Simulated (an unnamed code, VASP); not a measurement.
# One calculation of Al, two programs

The input INCAR:

```
  PREC = Accurate
  ENCUT = 500
  EDIFF = 1E-6
  ISMEAR = 0
  SIGMA = 0.1
  LREAL = False
  LASPH = True
  NELM = 120
  ALGO = Normal
  ISIF = 2
  LWAVE = False
  LCHARG = True
  GGA = PS
  LELF = True
  LVHAR = True
  NBANDS = 24
  GGA_COMPAT = False
```

KPOINTS

```
Automatic mesh
0
Gamma
  30 30 6
```

POSCAR

```
Al
1.0
    2.8376330028      0.0000000000      0.0000000000
   -1.4188165014      2.4574622670      0.0000000000
    0.0000000000      0.0000000000     21.0282022755
Al
9
Direct
    0.0000000000      0.0000000000      0.0000000000
    0.3333333333      0.6666666667      0.1108317504
    0.0000000000      0.0000000000      0.2225015829
    0.3333333333      0.6666666667      0.3333333333
    0.6666666667      0.3333333333      0.4441650838
    0.3333333333      0.6666666667      0.5558349162
    0.6666666667      0.3333333333      0.6666666667
    0.0000000000      0.0000000000      0.7774984171
    0.6666666667      0.3333333333      0.8891682496
```

Input for the unnamed code:

```yaml
crystal:
  lattice:
    - [2.8376330028, 0.0, 0.0]
    - [-1.4188165014, 2.457462267, 0.0]
    - [0.0, 0.0, 21.0282022755]
  atoms:
    - { symbol: Al, position: [0.0, 0.0, 0.0] }
    - { symbol: Al, position: [0.3333333333, 0.6666666667, 0.1108317504] }
    - { symbol: Al, position: [0.0, 0.0, 0.2225015829] }
    - { symbol: Al, position: [0.3333333333, 0.6666666667, 0.3333333333] }
    - { symbol: Al, position: [0.6666666667, 0.3333333333, 0.4441650838] }
    - { symbol: Al, position: [0.3333333333, 0.6666666667, 0.5558349162] }
    - { symbol: Al, position: [0.6666666667, 0.3333333333, 0.6666666667] }
    - { symbol: Al, position: [0.0, 0.0, 0.7774984171] }
    - { symbol: Al, position: [0.6666666667, 0.3333333333, 0.8891682496] }
basis:
  ecutwfc: 420
kpoints:
  mp_grid: { grid: [30, 30, 6] }
hamiltonian:
  xc: pbesol
scf:
  occupations: { method: gaussian, width: 0.1 }
output:
  forces: true
  stress: true
  eigenvalues: true
```

Alike in both runs: task single point; functional PBEsol; k mesh 30 × 30 × 6; occupations gaussian, width 0.1 eV; no spin polarisation.

|  | VASP | unnamed code |
| --- | --- | --- |
| version | VASP 6.6.1 | unnamed code |
| potentials or method | VASP PAW PBE potentials, release 64 (Al) | scalar-relativistic, plane waves, PAW |
| plane-wave cutoff (eV) | 500 | 420 |
| valence electrons in the cell | 27 | 27 |

|  | VASP | unnamed code | unnamed code less VASP |
| --- | --- | --- | --- |
| gap on the k mesh at the Fermi level (eV) | none | none | - |
| pressure (GPa) | 0.0 | 0.0 | -0.06 |
| traceless stress, the component that is largest in VASP (GPa) | 0.17 | 0.17 | -0.001 |

VASP's potentials were made for PBE, not for PBEsol. A gap of «none» marks a metal or a gap that the smearing closes.

Time and hardware:

|  | unnamed code | VASP |
| --- | --- | --- |
| wall time | 25 s | not given |
| run on | 4 threads | 1 core |
| processor | Arm Neoverse V1 | virtual AMD Turin |
| launch command | `dft run input.yaml --threads 4 --pin off --max-ram 12288MiB --backend cpu --events-out ev --progress --plain --runs-dir out` | `mpirun -np 1 vasp_std > vasp.out` |

Each run was timed once on a host shared with other jobs, which can slow it. A time includes anything else that the run computed. The unnamed code was a development build. These times show the scale of the cost.
